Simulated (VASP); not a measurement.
# AuI3 (Pm-3m) in VASP: notebook

Aim: see how the results for AuI3 move with the level of theory and the settings. Levels: LDA, PBE. Tasks: single point.

Program: VASP 6.6.1. These are calculated values, not measurements. Logs are shortened: lines on timing, memory, paths and dates and some standing lists are left out, and cuts for length are marked.

## 1. The cell of the first run

The structure is cubic, space group Pm-3m (No. 221). The conventional cell has a = 5.693 Å, b = 5.693 Å, c = 5.693 Å, α = 90.00°, β = 90.00°, γ = 90.00°. Au (site symmetry m-3m) has 6 I at 2.85 Å within 3.8 Å. I (site symmetry 4/mmm) has 2 Au at 2.85 Å within 3.8 Å.

## 2. Single point, LDA

Contents of INCAR:

```
SYSTEM = AuI3
  ALGO = Normal
  EDIFF = 1E-6
  ENCUT = 520
  GGA = CA
  ISIF = 2
  ISMEAR = 0
  LASPH = .TRUE.
  LCHARG = .TRUE.
  LELF = .TRUE.
  LREAL = .FALSE.
  LVHAR = .TRUE.
  LWAVE = .FALSE.
  NBANDS = 24
  NELM = 60
  PREC = Accurate
  SIGMA = 0.05
```

Contents of KPOINTS:

```
k-points
0
G
  6 6 6
  0 0 0
```

Contents of POSCAR:

```
AuI3
1.0
    5.6929682935      0.0000000000      0.0000000000
    0.0000000000      5.6929682935      0.0000000000
    0.0000000000      0.0000000000      5.6929682935
Au I
1 3
Direct
    0.0000000000      0.0000000000      0.0000000000
    0.5000000000      0.0000000000      0.0000000000
    0.0000000000      0.0000000000      0.5000000000
    0.0000000000      0.5000000000      0.0000000000
```

Potentials or basis: VASP PAW LDA potentials, release 64 (Au, I).

Run with:

```bash
cat potpaw_LDA.64/Au/POTCAR potpaw_LDA.64/I/POTCAR > POTCAR
mpirun -np 1 vasp_std > vasp.out
```

OUTCAR:

```text
SYSTEM = AuI3
   EDIFF = 1E-6
   ENCUT = 520
   GGA = CA
   ISIF = 2
   ISMEAR = 0
   LASPH = .TRUE.
   LREAL = .FALSE.
   NELM = 60
   PREC = Accurate

 ion  position               nearest neighbor table
   1  0.000  0.000  0.000-   2 2.85   3 2.85   4 2.85   3 2.85   4 2.85   2 2.85
   2  0.500  0.000  0.000-   1 2.85   1 2.85
   3  0.000  0.000  0.500-   1 2.85   1 2.85
   4  0.000  0.500  0.000-   1 2.85   1 2.85

  LATTYP: Found a simple cubic cell.
 ALAT       =     5.6929682935

  Lattice vectors:

 A1 = (   5.6929682935,   0.0000000000,   0.0000000000)
 A2 = (   0.0000000000,   5.6929682935,   0.0000000000)
 A3 = (   0.0000000000,   0.0000000000,   5.6929682935)

Analysis of symmetry for initial positions (statically):
=====================================================================
 Subroutine PRICEL returns:
 Original cell was already a primitive cell.

 Routine SETGRP: Setting up the symmetry group for a
 simple cubic supercell.

 Subroutine GETGRP returns: Found 48 space group operations
 (whereof 48 operations were pure point group operations)
 out of a pool of 48 trial point group operations.

The static configuration has the point symmetry O_h .

Analysis of symmetry for dynamics (positions and initial velocities):
=====================================================================
 Subroutine PRICEL returns:
 Original cell was already a primitive cell.

 Routine SETGRP: Setting up the symmetry group for a
 simple cubic supercell.

 Subroutine GETGRP returns: Found 48 space group operations
 (whereof 48 operations were pure point group operations)
 out of a pool of 48 trial point group operations.

The dynamic configuration has the point symmetry O_h .

 Subroutine INISYM returns: Found 48 space group operations
 (whereof 48 operations are pure point group operations),
 and found     1 'primitive' translations

----------------------------------------------------------------------------------------

                                     Primitive cell

  volume of cell :     184.5085

  direct lattice vectors                    reciprocal lattice vectors
     5.692968293  0.000000000  0.000000000     0.175655291  0.000000000  0.000000000
     0.000000000  5.692968293  0.000000000     0.000000000  0.175655291  0.000000000
     0.000000000  0.000000000  5.692968293     0.000000000  0.000000000  0.175655291

  length of vectors
     5.692968293  5.692968293  5.692968293     0.175655291  0.175655291  0.175655291

  position of ions in fractional coordinates (direct lattice)
     0.000000000  0.000000000  0.000000000
     0.500000000  0.000000000  0.000000000
     0.000000000  0.000000000  0.500000000
     0.000000000  0.500000000  0.000000000

  ion indices of the primitive-cell ions
   primitive index   ion index
                 1           1
                 2           2
                 3           3
                 4           4

----------------------------------------------------------------------------------------

 KPOINTS: k-points

Automatic generation of k-mesh.
 Grid dimensions read from file:
 generate k-points for:    6    6    6

 Generating k-lattice:

  Cartesian coordinates                     Fractional coordinates (reciprocal lattice)
     0.029275882  0.000000000  0.000000000     0.166666667  0.000000000  0.000000000
     0.000000000  0.029275882  0.000000000     0.000000000  0.166666667  0.000000000
     0.000000000  0.000000000  0.029275882     0.000000000  0.000000000  0.166666667

  Length of vectors
     0.029275882  0.029275882  0.029275882

  Shift w.r.t. Gamma in fractional coordinates (k-lattice)
     0.000000000  0.000000000  0.000000000

 Subroutine IBZKPT returns following result:
 ===========================================

 Found     20 irreducible k-points:

 Following reciprocal coordinates:
            Coordinates               Weight
  0.000000  0.000000  0.000000      1.000000
  0.166667  0.000000  0.000000      6.000000
  0.333333  0.000000  0.000000      6.000000
  0.500000  0.000000  0.000000      3.000000
  0.166667  0.166667  0.000000     12.000000
  0.333333  0.166667  0.000000     24.000000
[... 12 lines left out ...]
  0.500000  0.500000  0.333333      6.000000
  0.500000  0.500000  0.500000      1.000000
   k-points           NKPTS =     20   k-points in BZ     NKDIM =     20   number of bands    NBANDS=     24
   number of dos      NEDOS =    301   number of ions     NIONS =      4
   total plane-waves  NPLWV =  74088
   dimension x,y,z NGX =    42 NGY =   42 NGZ =   42
   dimension x,y,z NGXF=    84 NGYF=   84 NGZF=   84
   ions per type =               1   3
   NGX,Y,Z   is equivalent  to a cutoff of  12.26, 12.26, 12.26 a.u.
   NGXF,Y,Z  is equivalent  to a cutoff of  24.53, 24.53, 24.53 a.u.
 SYSTEM =  AuI3
   PREC   = accura    normal or accurate (medium, high low for compatibility)
   ISTART =      0    job   : 0-new  1-cont  2-samecut
   ICHARG =      2    charge: 1-file 2-atom 10-const
   ISPIN  =      1    spin polarized calculation?
   LNONCOLLINEAR =      F non collinear calculations
   LSORBIT =      F    spin-orbit coupling
   LASPH  =      T    aspherical Exc in radial PAW
   ENCUT  =  520.0 eV  38.22 Ry    6.18 a.u.  10.59 10.59 10.59*2*pi/ulx,y,z
   NELM   =     60;   NELMIN=  2; NELMDL= -5     # of ELM steps
   EDIFF  = 0.1E-05   stopping-criterion for ELM
   LREAL  =      F    real-space projection
   EDIFFG = 0.1E-04   stopping-criterion for IOM
   NSW    =      0    number of steps for IOM
   IBRION =     -1    ionic relax: 0-MD 1-quasi-New 2-CG
   NFREE  =      0    steps in history (QN), initial steepest desc. (CG)
   ISIF   =      2    stress and relaxation
   ISYM   =      2    0-nonsym 1-usesym 2-fastsym
   POTIM  = 0.5000    time-step for ionic-motion
   TEBEG  =    0.0;   TEEND  =   0.0 temperature during run
   PSTRESS=    0.0 pullay stress
   NELECT =      32.0000    total number of electrons
   NUPDOWN=      -1.0000    fix difference up-down
   EMIN   =  10.00;   EMAX   =-10.00  energy-range for DOS
   EFERMI =   0.00;   METHOD = LEGACY
   ISMEAR =     0;   SIGMA  =   0.05  broadening in eV -4-tet -1-fermi 0-gaus
   EFERMI_NEDOS =   21; number of points for ismear=-14 and -15
   IALGO  =     38    algorithm
   IMIX   =      4    mixing-type and parameters
     AMIX     =   0.40;   BMIX     =  1.00
     AMIX_MAG =   1.60;   BMIX_MAG =  1.00
  volume/ion in A,a.u.               =      46.13       311.28
  Fermi-wavevector in a.u.,A,eV,Ry     =   0.912962  1.725248 11.340452  0.833500
  Thomas-Fermi vector in A             =   2.037419
   LORBIT       =      0    0 simple, 1 ext, 2 COOP (PROOUT), +10 PAW based schemes
   GGA     = CA    functional components
   LHFCALC =     F    Hartree Fock is set to
   AEXX    =    0.0000 exact exchange contribution
   IVDW    =     0    specifies the selected vdW correction
   LEPSILON=     F    determine dielectric tensor
   LRPA    =     F    only Hartree local field effects (RPA)
 non-spin polarized calculation
 Gauss-broadening in eV      SIGMA  =   0.05
  energy-cutoff  :      520.00
  volume of cell :      184.51
 maximum number of plane-waves:      4989
   NGX = 21   NGY = 21   NGZ = 21

 number of electron      32.0000000 magnetization

 Free energy of the ion-electron system (eV)
  ---------------------------------------------------
  ext. energy  EPLUGINS =         0.00000000
  ---------------------------------------------------
  free energy    TOTEN  =        -9.65174024 eV

  energy without entropy =       -9.64123670  energy(sigma->0) =       -9.64648847

 E-fermi :   0.7289     XC(G=0):  -7.6549

 val. band max:        0.6856198181   @ k =   0.3333   0.3333   0.3333
 cond. band min:       0.7383558511   @ k =   0.5000   0.5000   0.3333
 fundamental gap:      0.0527360330
 Fermi energy:         0.7288763456

 k-point     1 :       0.0000    0.0000    0.0000
  band No.  band energies     occupation
      1     -11.6517      2.00000
      2     -10.7993      2.00000
      3     -10.7993      2.00000
      4      -2.7974      2.00000
      5      -2.7974      2.00000
      6      -2.7974      2.00000
[... 16 lines left out ...]
     23       8.1029      0.00000
     24       8.1029      0.00000

 k-point     2 :       0.1667    0.0000    0.0000
  band No.  band energies     occupation
      1     -11.5989      2.00000
      2     -10.8226      2.00000
      3     -10.7978      2.00000
      4      -3.4553      2.00000
      5      -2.8734      2.00000
      6      -2.8734      2.00000
[... 16 lines left out ...]
     23       8.2318      0.00000
     24       8.2318      0.00000

 k-point     3 :       0.3333    0.0000    0.0000
  band No.  band energies     occupation
      1     -11.4755      2.00000
      2     -10.8853      2.00000
      3     -10.7949      2.00000
      4      -4.2204      2.00000
      5      -2.9770      2.00000
      6      -2.9770      2.00000
[... 16 lines left out ...]
     23       8.5950      0.00000
     24       8.6044      0.00000

 k-point     4 :       0.5000    0.0000    0.0000
  band No.  band energies     occupation
      1     -11.3982      2.00000
      2     -10.9315      2.00000
      3     -10.7935      2.00000
      4      -4.5040      2.00000
      5      -3.0180      2.00000
      6      -3.0180      2.00000
[... 16 lines left out ...]
     23       8.9463      0.00000
     24       8.9463      0.00000

 k-point     5 :       0.1667    0.1667    0.0000
  band No.  band energies     occupation
      1     -11.5460      2.00000
      2     -10.8304      2.00000
      3     -10.8097      2.00000
      4      -3.4675      2.00000
      5      -3.4152      2.00000
      6      -2.9136      2.00000
[... 16 lines left out ...]
     23       8.3052      0.00000
     24       8.4907      0.00000

 k-point     6 :       0.3333    0.1667    0.0000
  band No.  band energies     occupation
      1     -11.4219      2.00000
      2     -10.8840      2.00000
      3     -10.8116      2.00000
      4      -4.2304      2.00000
      5      -3.4189      2.00000
      6      -3.0386      2.00000
[... 16 lines left out ...]
     23       8.6511      0.00000
     24       8.8454      0.00000
[... 271 lines left out ...]
 k-point    17 :       0.3333    0.3333    0.3333
  band No.  band energies     occupation
      1     -11.1270      2.00000
      2     -10.8835      2.00000
      3     -10.8835      2.00000
      4      -4.6636      2.00000
      5      -4.0737      2.00000
      6      -4.0737      2.00000
[... 16 lines left out ...]
     23       8.9166      0.00000
     24       8.9166      0.00000

 k-point    18 :       0.5000    0.3333    0.3333
  band No.  band energies     occupation
      1     -11.0470      2.00000
      2     -10.9148      2.00000
      3     -10.8811      2.00000
      4      -4.8947      2.00000
      5      -4.1773      2.00000
      6      -4.0705      2.00000
[... 16 lines left out ...]
     23       8.7565      0.00000
     24       9.0037      0.00000

 k-point    19 :       0.5000    0.5000    0.3333
  band No.  band energies     occupation
      1     -10.9635      2.00000
      2     -10.9120      2.00000
      3     -10.9120      2.00000
      4      -5.0836      2.00000
      5      -4.2889      2.00000
      6      -4.1121      2.00000
[... 16 lines left out ...]
     23       9.1140      0.00000
     24       9.1140      0.00000

 k-point    20 :       0.5000    0.5000    0.5000
  band No.  band energies     occupation
      1     -10.9093      2.00000
      2     -10.9093      2.00000
      3     -10.9093      2.00000
      4      -5.2605      2.00000
      5      -4.2884      2.00000
      6      -4.2884      2.00000
[... 16 lines left out ...]
     23       9.6112      0.00000
     24       9.6112      0.00000

------------------------ aborting loop because EDIFF is reached ----------------------------------------

  FORCE on cell =-STRESS in cart. coord.  units (eV):
  Direction    XX          YY          ZZ          XY          YZ          ZX
  --------------------------------------------------------------------------------------
  -------------------------------------------------------------------------------------
  Total       -3.0707248     -3.0707248     -3.0707248      0.0000000     -0.0000000      0.0000000
  in kB      -26.6646065    -26.6646065    -26.6646065      0.0000000     -0.0000000      0.0000000
  external PRESSURE =     -26.6646065 kB  Pullay stress =       0.0000000 kB

 VOLUME and BASIS-vectors are now :
 -----------------------------------------------------------------------------
  energy-cutoff  :      520.00
  volume of cell :      184.51
      direct lattice vectors                 reciprocal lattice vectors
     5.692968293  0.000000000  0.000000000     0.175655291  0.000000000  0.000000000
     0.000000000  5.692968293  0.000000000     0.000000000  0.175655291  0.000000000
     0.000000000  0.000000000  5.692968293     0.000000000  0.000000000  0.175655291

 POSITION                                       TOTAL-FORCE (eV/Angst)
 -----------------------------------------------------------------------------------
      0.00000      0.00000      0.00000         0.000000      0.000000      0.000000
      2.84648      0.00000      0.00000         0.000000      0.000000      0.000000
      0.00000      0.00000      2.84648         0.000000      0.000000      0.000000
      0.00000      2.84648      0.00000         0.000000      0.000000      0.000000
 -----------------------------------------------------------------------------------
    total drift:                               -0.000000     -0.000000     -0.000000

  FREE ENERGIE OF THE ION-ELECTRON SYSTEM (eV)
  ---------------------------------------------------
  free  energy   TOTEN  =        -9.6517402424 eV

  energy  without entropy=       -9.6412367020  energy(sigma->0) =       -9.64648847
```

Run time: 37 s. Hardware: 1 thread of Intel Xeon 6975P-C (Granite Rapids), shared host; peak memory 0.25 GiB.

What came out:

```
Free energy            : -9.6517 eV
Pressure               : -2.7 GPa
Band gap on the k mesh : zero (bands 16 and 17 overlap by 2.16 eV)
```

Caveat: spin-orbit coupling is left out, which moves the levels of the heavy elements.

(Part 1 of 2 ends here.)

The gap in the log of VASP goes by the Fermi energy; the results here count the filled bands.